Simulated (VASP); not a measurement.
System: TeWO, a slab with vacuum.

```
CELL_PARAMETERS angstrom
3.17296 0.00000 0.00000
-1.58648 2.73412 0.00000
0.00000 0.00000 30.64549
ATOMIC_POSITIONS crystal
W 0.33314 0.66627 0.30339
O 0.66684 0.33367 0.33821
Te 0.66670 0.33339 0.23944
```

This cell differs from its parent crystal: uniaxial y strain -0.5%.

Base run:

- Program: VASP 6.6.1
- Functional: r2SCAN
- Potentials or basis: VASP PAW PBE potentials, release 64 (W_sv, O, Te)
- Cutoff: 520 eV
- k mesh: 12 × 12 × 1
- Occupations: gaussian, width 0.01 eV
- Spin: no spin polarisation

Its results: band gap on the k mesh 0.86 eV (least direct gap 1.85 eV); largest force 0.132 eV/Å.

The run is repeated on the same cell with these changes: functional from r2SCAN to HSE06; k mesh from 12 × 12 × 1 to 6 × 6 × 1. What comes out?

Band gap on the k mesh 1.29 eV (least direct gap 2.45 eV); largest force 0.341 eV/Å.

Several settings changed at once.

Caveats: the PAW data sets were made with another functional, which shifts forces and pressure a little; spin-orbit coupling is left out, which moves the levels of the heavy elements.

A k mesh can miss the band edges.

Wall times with 3 atoms in the input: r2SCAN single point, 15 min on one MPI rank of AMD EPYC 9R45 (Zen 5); HSE06 single point, 88 min on one MPI rank of Intel Xeon Platinum 8259CL (Skylake/Cascade Lake). Launch command: `mpirun -np 1 vasp_std > vasp.out`. Each time covers all that its run computed. The hosts were shared with other jobs.
